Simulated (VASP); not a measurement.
The system is Sb.

```
Sb
1.0
     2.15420    1.24373    3.75800
    -2.15420    1.24373    3.75800
     0.00000   -2.48746    3.75800
Sb
2
Direct
  0.23349 0.23349 0.23349
  0.76651 0.76651 0.76651
```

| Item | Value |
| --- | --- |
| Program | VASP 6.6.1 |
| Task | relaxation of volume and atoms at fixed shape |
| Functional | PBE |
| Potentials or basis | VASP PAW PBE potentials, release 64 (Sb) |
| Cutoff | 600 eV |
| k mesh | 6 × 6 × 6 |
| Occupations | fermi-dirac, width 0.05 eV |
| Spin | no spin polarisation |

At the start: pressure 2.8 GPa; volume 30.21 Å³/atom.

Q: Where does the relaxation end?

A: Over 5 steps the energy falls by 14.0 meV/atom and the volume is 31.94 Å³/atom (+5.8 %); space group R-3m (No. 166, to 0.1 Å) before and after.

Step by step:
```
step  energy change (eV)  largest force (eV/Å)  pressure (GPa)  volume (Å³)
   1              0.0000                0.1138            2.83        60.41
   2             -0.0155                0.3041           -1.42        65.19
   3             -0.0247                0.1560            0.06        63.30
   4             -0.0266                0.1051            0.03        63.52
   5             -0.0280                0.0183            0.00        63.89
```

Final structure:
```cif
data_structure
_symmetry_space_group_name_H-M 'P 1'
_symmetry_Int_Tables_number 1
_cell_length_a 4.5915
_cell_length_b 4.5915
_cell_length_c 4.5915
_cell_angle_alpha 57.110
_cell_angle_beta 57.110
_cell_angle_gamma 57.110
_cell_volume 63.89
loop_
_atom_site_label
_atom_site_type_symbol
_atom_site_fract_x
_atom_site_fract_y
_atom_site_fract_z
_atom_site_occupancy
Sb1 Sb 0.23223 0.23223 0.23223 1
Sb2 Sb 0.76777 0.76777 0.76777 1
```

Cost: the PBE cell relaxation behind this (2 atoms in its input) took 76 s of wall time on one MPI rank of Intel Xeon 8481C. Command: `mpirun -np 1 vasp_std > vasp.out`. The host was shared, so the time is rough.
